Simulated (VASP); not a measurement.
# TiSi18N24 (a cell with a defect) in VASP: further runs, part 3 of 3

VASP 6.6.1.

## 5. Relaxation of the atoms, PBE

Contents of INCAR:

```
PREC = Accurate
ENCUT = 520
EDIFF = 1E-6
ISMEAR = -1
SIGMA = 0.01
LREAL = Auto
LASPH = True
NELM = 100
ALGO = Normal
ISIF = 2
LWAVE = False
LCHARG = False
GGA = PE
IBRION = 2
NSW = 90
EDIFFG = -0.02
NELECT = 202.0
LUSENCCL = False
```

Contents of KPOINTS:

```
Automatic mesh
0
Gamma
  1 1 1
  0.25 0.25 0.25
```

Contents of POSCAR:

```
TiSi18N24
1.0
    7.6633883300      0.0000000000      0.0000000000
   -3.8316941700      6.6366889800      0.0000000000
    0.0000000000      0.0000000000      8.7784169900
Si N Ti
18 24 1
Direct
    0.2317688500      0.8247286500      0.2480590000
    0.4066680200      0.2312599700      0.0849894200
    0.8240601900      0.5923439000      0.0845849400
    0.1758882300      0.4075694100      0.2480909300
    0.5932780300      0.7686542500      0.2476693500
    0.7682196500      0.1752030400      0.0846188300
    0.2310993400      0.8249884700      0.5833333300
    0.4061108600      0.2310993400      0.4166666700
    0.8249884700      0.5938891400      0.4166666700
    0.1750115300      0.4061108600      0.5833333300
    0.5938891400      0.7689006600      0.5833333300
    0.7689006600      0.1750115300      0.4166666700
    0.2306324500      0.8240127400      0.9187211300
    0.4061108600      0.2310993400      0.7500000000
    0.8249884700      0.5938891400      0.7500000000
    0.1765530200      0.4072646700      0.9188313600
    0.5932116600      0.7694913700      0.9183612000
    0.7689006600      0.1750115300      0.7500000000
    0.3338801400      0.6672670700      0.2487264200
    0.6660789700      0.3326615900      0.0839126700
    0.9691744100      0.6694933000      0.2503306600
    0.2985778100      0.9699400600      0.0823734100
    0.6704661000      0.7005052200      0.0818515900
    0.3294507400      0.2993728500      0.2508146000
    0.0308135600      0.3304520700      0.0823457900
    0.7013956900      0.0299778100      0.2502960200
    0.3335831000      0.6672125700      0.5852806500
    0.6661765900      0.3326730000      0.4210970000
    0.9691753800      0.6699950300      0.5833333300
    0.2991803500      0.9691753800      0.4166666700
    0.6699950300      0.7008196500      0.4166666700
    0.3300049700      0.2991803500      0.5833333300
    0.0308246200      0.3300049700      0.4166666700
    0.7008196500      0.0308246200      0.5833333300
    0.3337438000      0.6672234700      0.9115842600
    0.6663789800      0.3326930100      0.7474607800
    0.9690050300      0.6652741800      0.9171022500
    0.2991803500      0.9691753800      0.7500000000
    0.6699950300      0.7008196500      0.7500000000
    0.3334691700      0.3032988700      0.9175117500
    0.0308246200      0.3300049700      0.7500000000
    0.6972673700      0.0299914900      0.9169761000
    0.0000000000      0.0000000000      0.5000000000
```

On the command line:

```sh
$ cat potpaw_PBE.64/Si/POTCAR potpaw_PBE.64/N/POTCAR potpaw_PBE.64/Ti_sv/POTCAR > POTCAR
$ mpirun -np 1 vasp_std > vasp.out
```

It took 22 min on 1 × NVIDIA H100 80GB with 1 thread of AMD EPYC 7R13 (Zen 3), shared host; peak memory 1.6 GiB.

The run converged. Its results:

- Free energy: -366.3884 eV
- Energy gained by relaxing: 19.6 meV/atom
- Ionic steps: 18
- Largest force after relaxing: 0.020 eV/Å

Forces in eV/Å, atoms in the order of the input:
```
Si   0.005 -0.004 -0.004
Si   0.001 -0.001  0.002
Si   0.001  0.002  0.002
Si   0.003  0.006 -0.005
Si  -0.010 -0.002 -0.004
Si   0.000  0.000  0.003
Si  -0.005  0.012  0.003
Si  -0.005 -0.007 -0.012
Si  -0.002  0.007 -0.013
Si  -0.007 -0.009  0.004
Si   0.011 -0.001  0.004
Si   0.007 -0.003 -0.012
Si  -0.001  0.002 -0.002
Si   0.012  0.002  0.009
Si  -0.003 -0.010  0.010
Si  -0.002 -0.003 -0.002
Si   0.001  0.000 -0.001
Si  -0.007  0.008  0.009
N    0.002 -0.001 -0.008
N   -0.001  0.001 -0.011
N   -0.009  0.005  0.002
N   -0.014  0.004  0.008
N    0.010  0.012  0.008
N    0.001 -0.009  0.002
N    0.003 -0.018  0.009
N    0.005  0.005  0.001
N    0.000 -0.004  0.005
N    0.001  0.003  0.001
N    0.010  0.006 -0.003
N    0.003  0.005 -0.004
N    0.002 -0.003 -0.003
N   -0.008  0.005 -0.004
N   -0.005 -0.002 -0.005
N   -0.001 -0.013 -0.004
N    0.002  0.000  0.002
N    0.000  0.002  0.006
N   -0.007  0.017  0.000
N    0.002 -0.007  0.004
N   -0.008  0.005  0.003
N   -0.009 -0.014 -0.001
N    0.007  0.002  0.004
N    0.015 -0.003  0.000
Ti   0.000  0.000  0.000
```

Step by step:
```
step  energy change (eV)  largest force (eV/Å)  pressure (GPa)
   1              0.0000                2.0714           -6.70
   2              0.4183                3.1875           -5.79
   3             -0.5413                0.8298           -6.65
   4             -0.6952                0.7137           -6.65
   5             -0.6953                0.6933           -6.65
   6             -0.8008                0.2609           -6.59
   7             -0.8013                0.2634           -6.58
   8             -0.8190                0.2391           -6.61
   9             -0.8198                0.2122           -6.60
  10             -0.8297                0.1280           -6.62
  11             -0.8315                0.1321           -6.62
  12             -0.8376                0.0814           -6.63
  13             -0.8376                0.0888           -6.63
  14             -0.8397                0.0762           -6.63
  15             -0.8397                0.0652           -6.63
  16             -0.8407                0.0281           -6.63
  17             -0.8408                0.0274           -6.63
  18             -0.8410                0.0198           -6.64
```

Final structure:
```yaml
crystal:
  lattice:
    - [7.66339, 0.00000, 0.00000]
    - [-3.83169, 6.63669, 0.00000]
    - [0.00000, 0.00000, 8.77842]
  atoms:
    - { symbol: Si, position: [0.23057, 0.82371, 0.24768] }
    - { symbol: Si, position: [0.40707, 0.23159, 0.08170] }
    - { symbol: Si, position: [0.82446, 0.59274, 0.08169] }
    - { symbol: Si, position: [0.17627, 0.40692, 0.24769] }
    - { symbol: Si, position: [0.59318, 0.76935, 0.24767] }
    - { symbol: Si, position: [0.76842, 0.17547, 0.08169] }
    - { symbol: Si, position: [0.23571, 0.82617, 0.58651] }
    - { symbol: Si, position: [0.40948, 0.23579, 0.41357] }
    - { symbol: Si, position: [0.82625, 0.59035, 0.41356] }
    - { symbol: Si, position: [0.17381, 0.40958, 0.58650] }
    - { symbol: Si, position: [0.59050, 0.76423, 0.58650] }
    - { symbol: Si, position: [0.76422, 0.17369, 0.41357] }
    - { symbol: Si, position: [0.23153, 0.82444, 0.91834] }
    - { symbol: Si, position: [0.40685, 0.23061, 0.75237] }
    - { symbol: Si, position: [0.82370, 0.59298, 0.75235] }
    - { symbol: Si, position: [0.17555, 0.40717, 0.91834] }
    - { symbol: Si, position: [0.59293, 0.76839, 0.91833] }
    - { symbol: Si, position: [0.76940, 0.17625, 0.75236] }
    - { symbol: N, position: [0.33338, 0.66671, 0.25484] }
    - { symbol: N, position: [0.66661, 0.33321, 0.08268] }
    - { symbol: N, position: [0.96966, 0.66607, 0.24919] }
    - { symbol: N, position: [0.29918, 0.96969, 0.08410] }
    - { symbol: N, position: [0.67044, 0.70061, 0.08409] }
    - { symbol: N, position: [0.33376, 0.30347, 0.24919] }
    - { symbol: N, position: [0.03030, 0.32965, 0.08410] }
    - { symbol: N, position: [0.69667, 0.03029, 0.24919] }
    - { symbol: N, position: [0.33339, 0.66672, 0.58089] }
    - { symbol: N, position: [0.66659, 0.33322, 0.41911] }
    - { symbol: N, position: [0.96988, 0.68621, 0.58208] }
    - { symbol: N, position: [0.28333, 0.96991, 0.41804] }
    - { symbol: N, position: [0.68654, 0.71650, 0.41803] }
    - { symbol: N, position: [0.31364, 0.28359, 0.58210] }
    - { symbol: N, position: [0.03007, 0.31354, 0.41805] }
    - { symbol: N, position: [0.71650, 0.03007, 0.58209] }
    - { symbol: N, position: [0.33337, 0.66672, 0.91742] }
    - { symbol: N, position: [0.66660, 0.33322, 0.74523] }
    - { symbol: N, position: [0.96969, 0.67014, 0.91589] }
    - { symbol: N, position: [0.30309, 0.96964, 0.75083] }
    - { symbol: N, position: [0.66645, 0.69669, 0.75083] }
    - { symbol: N, position: [0.32970, 0.29946, 0.91590] }
    - { symbol: N, position: [0.03034, 0.33365, 0.75083] }
    - { symbol: N, position: [0.70066, 0.03024, 0.91589] }
    - { symbol: Ti, position: [0.00000, 0.99991, 0.50057] }
```

Levels at points of the mesh, in eV from the Fermi level:
| k point | band 99 | band 100 | band 101 | band 102 | band 103 | band 104 |
| --- | --- | --- | --- | --- | --- | --- |
| (0.25, 0.25, 0.25) | -2.38 | -2.27 | -0.02 | 0.02 | 0.36 | 1.70 |

Caveat: the cell carries a net charge on a neutralising background, which shifts energy and pressure; the cell is charged against a uniform background, so pressure and absolute levels hang on convention.
